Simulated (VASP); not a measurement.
MoS2, 3 atoms in the cell. The cell holds a slab with vacuum, 3 atoms: a = 3.239 Å, b = 3.239 Å, c = 32.000 Å, α = 90.00°, β = 90.00°, γ = 120.00°. 

```yaml
Program: VASP 6.6.1
Task: single point
Functional: PBE
Dispersion: D3(BJ)
Potentials_or_basis: VASP PAW PBE potentials, release 64 (Mo_sv, S)
Cutoff: 400 eV
k_mesh: 15 × 15 × 1
Occupations: gaussian, width 0.1 eV
Spin: no spin polarisation
Dipole_correction: yes
Further_INCAR_settings: ALGO = Normal; EDIFF = 1e-06; NBANDS = 20; NELMDL = -8
```

Potentials or basis: VASP PAW PBE potentials, release 64 (Mo_sv, S).

The run is started by

```console
$ cat potpaw_PBE.64/Mo_sv/POTCAR potpaw_PBE.64/S/POTCAR > POTCAR
$ mpirun -np 1 vasp_std > vasp.out
```

Hardware: 1 thread of Intel Xeon 8481C, on a shared host.

Estimate the wall time of this run.

It took 2.5 min on 1 thread of Intel Xeon 8481C, with other jobs on the host, peak memory 0.37 GiB. Counts: scf iterations 26, k points 27.
